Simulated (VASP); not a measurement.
# InO in VASP: notebook, part 2 of 2

VASP 6.6.1. The steps go on from the part before.

**3. Single point, LDA (strain +0.025 along x and y, +0.000 along z)**

Input file INCAR:

```
ALGO     = Normal         # electronic algorithm
EDIFF    = 1E-7           # SCF threshold, eV
ENCUT    = 520            # plane-wave cutoff, eV
GGA      = CA             # functional
ISIF     = 2              # what is computed and relaxed
ISMEAR   = 0              # smearing method
LASPH    = T              # aspherical terms in the spheres
LCHARG   = T              # write CHGCAR
LELF     = T              # ELF
LREAL    = F              # projectors in reciprocal space
LVHAR    = T            
LWAVE    = F              # write WAVECAR
NBANDS   = 27             # bands
NELM     = 100            # most SCF steps
PREC     = Accurate       # precision mode
SIGMA    = 0.03           # smearing width, eV
```

Input file KPOINTS:

```
k-points
0
Gamma
  12 12 2
```

Input file POSCAR:

```
InO
1.0
    3.5399541463      0.0000000000      0.0000000000
   -1.7699770732      3.0656902189      0.0000000000
    0.0000000000      0.0000000000     15.8771000000
In O
2 2
Direct
    0.6666666667      0.3333333333      0.5900210000
    0.6666666667      0.3333333333      0.4099790000
    0.0000000000      0.0000000000      0.6398670000
    0.0000000000      0.0000000000      0.3601330000
```

Potentials or basis: VASP PAW LDA potentials, release 64 (In_d, O).

Started as:

```console
$ cat potpaw_LDA.64/In_d/POTCAR potpaw_LDA.64/O/POTCAR > POTCAR
$ mpirun -np 1 vasp_std > vasp.out
```

OUTCAR:

```text
EDIFF = 1E-7
   ENCUT = 520
   GGA = CA
   ISIF = 2
   ISMEAR = 0
   LASPH = T
   LREAL = F
   NELM = 100
   PREC = Accurate

 ion  position               nearest neighbor table
   1  0.667  0.333  0.590-   3 2.19   3 2.19   3 2.19   2 2.86
   2  0.667  0.333  0.410-   4 2.19   4 2.19   4 2.19   1 2.86
   3  0.000  0.000  0.640-   1 2.19   1 2.19   1 2.19
   4  0.000  0.000  0.360-   2 2.19   2 2.19   2 2.19

  LATTYP: Found a hexagonal cell.
 ALAT       =     3.5399541463
 C/A-ratio  =     4.4851145930

  Lattice vectors:

 A1 = (   3.5399541463,   0.0000000000,   0.0000000000)
 A2 = (  -1.7699770732,   3.0656902189,   0.0000000000)
 A3 = (   0.0000000000,   0.0000000000,  15.8771000000)

Analysis of symmetry for initial positions (statically):
=====================================================================
 Subroutine PRICEL returns:
 Original cell was already a primitive cell.

 Routine SETGRP: Setting up the symmetry group for a
 hexagonal supercell.

 Subroutine GETGRP returns: Found 12 space group operations
 (whereof 12 operations were pure point group operations)
 out of a pool of 24 trial point group operations.

The static configuration has the point symmetry D_3h.

Analysis of symmetry for dynamics (positions and initial velocities):
=====================================================================
 Subroutine PRICEL returns:
 Original cell was already a primitive cell.

 Routine SETGRP: Setting up the symmetry group for a
 hexagonal supercell.

 Subroutine GETGRP returns: Found 12 space group operations
 (whereof 12 operations were pure point group operations)
 out of a pool of 24 trial point group operations.

The dynamic configuration has the point symmetry D_3h.
[... 117 lines left out ...]
   EFERMI =   0.00;   METHOD = LEGACY
   ISMEAR =     0;   SIGMA  =   0.03  broadening in eV -4-tet -1-fermi 0-gaus
   EFERMI_NEDOS =   21; number of points for ismear=-14 and -15
   IALGO  =     38    algorithm
   IMIX   =      4    mixing-type and parameters
     AMIX     =   0.40;   BMIX     =  1.00
     AMIX_MAG =   1.60;   BMIX_MAG =  1.00
  volume/ion in A,a.u.               =      43.08       290.69
  Fermi-wavevector in a.u.,A,eV,Ry     =   0.989093  1.869114 13.310639  0.978304
  Thomas-Fermi vector in A             =   2.120667
   LORBIT       =      0    0 simple, 1 ext, 2 COOP (PROOUT), +10 PAW based schemes
   GGA     = CA    functional components
   LHFCALC =     F    Hartree Fock is set to
   AEXX    =    0.0000 exact exchange contribution
   IVDW    =     0    specifies the selected vdW correction
   LEPSILON=     F    determine dielectric tensor
   LRPA    =     F    only Hartree local field effects (RPA)
 non-spin polarized calculation
 Gauss-broadening in eV      SIGMA  =   0.03
  energy-cutoff  :      520.00
  volume of cell :      172.30
 maximum number of plane-waves:      4727
 NGX is ok and might be reduce to    28

 number of electron      38.0000005 magnetization

 Free energy of the ion-electron system (eV)
  ---------------------------------------------------
  ext. energy  EPLUGINS =         0.00000000
  ---------------------------------------------------
  free energy    TOTEN  =       -21.85168644 eV

  energy without entropy =      -21.85168644  energy(sigma->0) =      -21.85168644

 E-fermi :  -2.1942     XC(G=0):  -4.9559

 val. band max:       -2.3420832526   @ k =   0.3333   0.3333   0.5000
 cond. band min:      -2.0521482187   @ k =   0.0000   0.0000   0.5000
 fundamental gap:      0.2899350339
 Fermi energy:        -2.1941548874

 k-point     1 :       0.0000    0.0000    0.0000
  band No.  band energies     occupation
      1     -19.2553      2.00000
      2     -19.2348      2.00000
      3     -15.6507      2.00000
      4     -15.6507      2.00000
      5     -15.6352      2.00000
      6     -15.6043      2.00000
[... 709 lines left out ...]
     26       6.2837      0.00000
     27       6.7475      0.00000

 [... further k-points ...]

------------------------ aborting loop because EDIFF is reached ----------------------------------------

  FORCE on cell =-STRESS in cart. coord.  units (eV):
  Direction    XX          YY          ZZ          XY          YZ          ZX
  --------------------------------------------------------------------------------------
  -------------------------------------------------------------------------------------
  Total       -6.2985512     -6.2985512     -2.4778280      0.0000000     -0.0000000      0.0000000
  in kB      -58.5671597    -58.5671597    -23.0401151      0.0000000     -0.0000000      0.0000000
  external PRESSURE =     -46.7248115 kB  Pullay stress =       0.0000000 kB

 VOLUME and BASIS-vectors are now :
 -----------------------------------------------------------------------------
  energy-cutoff  :      520.00
  volume of cell :      172.30
      direct lattice vectors                 reciprocal lattice vectors
     3.539954146  0.000000000  0.000000000     0.282489535  0.163095409  0.000000000
    -1.769977073  3.065690219  0.000000000     0.000000000  0.326190818  0.000000000
     0.000000000  0.000000000 15.877100000     0.000000000  0.000000000  0.062983794

 POSITION                                       TOTAL-FORCE (eV/Angst)
 -----------------------------------------------------------------------------------
      1.76998      1.02190      9.36782         0.000000     -0.000000      0.511288
      1.76998      1.02190      6.50928         0.000000      0.000000     -0.511288
      0.00000      0.00000     10.15923        -0.000000     -0.000000     -0.873041
      0.00000      0.00000      5.71787        -0.000000      0.000000      0.873041
 -----------------------------------------------------------------------------------
    total drift:                                0.000000     -0.000000      0.000000

  FREE ENERGIE OF THE ION-ELECTRON SYSTEM (eV)
  ---------------------------------------------------
  free  energy   TOTEN  =       -21.8516864448 eV

  energy  without entropy=      -21.8516864448  energy(sigma->0) =      -21.85168644
```

Wall time 3.5 min (1 thread of Intel Xeon 6975P-C (Granite Rapids), shared host); peak memory 0.32 GiB.

Results:

```
Free energy            : -21.8517 eV
Largest force          : 0.873 eV/Å
Band gap on the k mesh : 0.29 eV (least direct gap 0.82 eV)
```

Forces on the atoms (eV/Å):
```
In   0.000  0.000  0.511
In   0.000  0.000 -0.511
O    0.000  0.000 -0.873
O    0.000  0.000  0.873
```

Caveat: the cell differs from its parent crystal (strain +0.025 along x and y, +0.000 along z); there is no dipole correction, which matters where the two faces differ; spin-orbit coupling is left out, which moves the levels of the heavy elements.

**4. Single point, LDA (strain +0.050 along x and y, -0.025 along z)**

Input file INCAR:

```
SYSTEM = InO
ALGO = Normal
EDIFF = 1E-6
ENCUT = 520
GGA = CA
ISIF = 2
ISMEAR = 0
LASPH = .True.
LCHARG = .False.
LREAL = .False.
LWAVE = .False.
NBANDS = 27
NELM = 60
PREC = Accurate
SIGMA = 0.03
```

Input file KPOINTS:

```
k-points
0
Gamma
  12 12 2
  0 0 0
```

Input file POSCAR:

```
InO
1.0
    3.6262944914      0.0000000000      0.0000000000
   -1.8131472457      3.1404631511      0.0000000000
    0.0000000000      0.0000000000     15.4801725000
In O
2 2
Direct
    0.6666666667      0.3333333333      0.5900210000
    0.6666666667      0.3333333333      0.4099790000
    0.0000000000      0.0000000000      0.6398670000
    0.0000000000      0.0000000000      0.3601330000
```

Started as:

```console
$ cat potpaw_LDA.64/In_d/POTCAR potpaw_LDA.64/O/POTCAR > POTCAR
$ mpirun -np 1 vasp_std > vasp.out
```

Run time: 2.4 min. Hardware: 1 thread of Intel Xeon 6975P-C (Granite Rapids), shared host; peak memory 0.32 GiB.

Results (log left out):

```
Free energy            : -21.5517 eV
Largest force          : 0.983 eV/Å
Band gap on the k mesh : 0.21 eV (least direct gap 0.68 eV)
```

Forces on the atoms (eV/Å):
```
In   0.000  0.000  0.941
In   0.000  0.000 -0.941
O    0.000  0.000 -0.983
O    0.000  0.000  0.983
```

Levels at points of the mesh, in eV from the valence-band top:
```csv
k point,band 16,band 17,band 18,band 19,band 20,band 21,band 22,band 23
"(0.00, 0.00, 0.00)",-1.49,-1.45,-1.45,-0.47,0.21,3.13,6.56,6.68
"(0.50, 0.00, 0.00)",-2.17,-2.15,-1.42,-0.17,2.34,3.57,5.45,6.12
"(0.00, 0.00, 0.50)",-1.49,-1.45,-1.45,-0.47,0.21,3.13,6.36,7.16
"(0.50, 0.00, 0.50)",-2.17,-2.15,-1.42,-0.17,2.34,3.57,5.45,6.12
```

Caveat: the cell differs from its parent crystal (strain +0.050 along x and y, -0.025 along z); there is no dipole correction, which matters where the two faces differ; spin-orbit coupling is left out, which moves the levels of the heavy elements.

**5. Single point, LDA**

This run uses another cell than the first one.

Input file INCAR:

```
PREC     = Accurate       # precision mode
ENCUT    = 600            # plane-wave cutoff, eV
EDIFF    = 1E-6           # SCF threshold, eV
ISMEAR   = 0              # smearing method
SIGMA    = 0.03           # smearing width, eV
LREAL    = F              # projectors in reciprocal space
LASPH    = T              # aspherical terms in the spheres
NELM     = 120            # most SCF steps
ALGO     = Normal         # electronic algorithm
ISIF     = 2              # what is computed and relaxed
LWAVE    = F              # write WAVECAR
LCHARG   = F              # write CHGCAR
NBANDS   = 27             # bands
GGA_COMPAT= F
```

Input file KPOINTS:

```
regular mesh
0
Gamma
  15 15 2
```

Changes to POSCAR since step 4:

```diff
@@ -2,4 +2,4 @@
 1.0
-    3.6262944914      0.0000000000      0.0000000000
-   -1.8131472457      3.1404631511      0.0000000000
+    3.4536138013      0.0000000000      0.0000000000
+   -1.7268069007      2.9909172868      0.0000000000
     0.0000000000      0.0000000000     15.4801725000
```

Started as:

```console
$ cat potpaw_LDA.64/In_d/POTCAR potpaw_LDA.64/O/POTCAR > POTCAR
$ mpirun -np 1 vasp_std > vasp.out
```

Wall time 5.1 min (1 thread of Intel Xeon Platinum 8259CL at 2.50GHz (Skylake/Cascade Lake), shared host); peak memory 0.4 GiB.

It converged, with:

| Property | Result |
| --- | --- |
| Free energy | -22.1308 eV |
| Largest force | 0.369 eV/Å |
| Band gap on the k mesh | 0.37 eV (least direct gap 1.04 eV) |

Forces on the atoms (eV/Å):
```
In   0.000  0.000  0.323
In   0.000  0.000 -0.323
O    0.000  0.000 -0.369
O    0.000  0.000  0.369
```

Levels at points of the mesh, in eV from the valence-band top:
| k point | band 15 | band 16 | band 17 | band 18 | band 19 | band 20 | band 21 | band 22 | band 23 | band 24 |
| --- | --- | --- | --- | --- | --- | --- | --- | --- | --- | --- |
| (0.00, 0.00, 0.00) | -1.68 | -1.68 | -1.64 | -1.64 | -0.68 | 0.37 | 3.31 | 6.50 | 6.55 | 8.46 |
| (0.00, 0.00, 0.50) | -1.68 | -1.68 | -1.64 | -1.64 | -0.68 | 0.37 | 3.31 | 6.27 | 7.03 | 7.66 |

Caveat: there is no dipole correction, which matters where the two faces differ; spin-orbit coupling is left out, which moves the levels of the heavy elements.

**6. Summary**

| cell | k mesh | cutoff (eV) | gap on the mesh (eV) | largest force (eV/Å) |
| --- | --- | --- | --- | --- |
| a = 3.454, b = 3.454, c = 16.671 Å, angles 90.0, 90.0, 120.0°, 4 atoms | 12 × 12 × 2 | 520 | 0.11 | 0.86 |
| a = 3.540, b = 3.540, c = 15.877 Å, angles 90.0, 90.0, 120.0°, 4 atoms | 12 × 12 × 2 | 520 | 0.29 | 0.87 |
| a = 3.626, b = 3.626, c = 15.480 Å, angles 90.0, 90.0, 120.0°, 4 atoms | 12 × 12 × 2 | 520 | 0.21 | 0.98 |
| a = 3.454, b = 3.454, c = 15.480 Å, angles 90.0, 90.0, 120.0°, 4 atoms | 15 × 15 × 2 | 600 | 0.37 | 0.37 |

Alike in all rows: task single point; level LDA; potentials or basis VASP PAW LDA potentials, release 64 (In_d, O); no spin polarisation; smearing gaussian 0.03 eV.

Caveats: there is no dipole correction, which matters where the two faces differ; spin-orbit coupling is left out, which moves the levels of the heavy elements.

Total energies depend on the potentials used, so only differences within one code and one set of settings carry meaning.
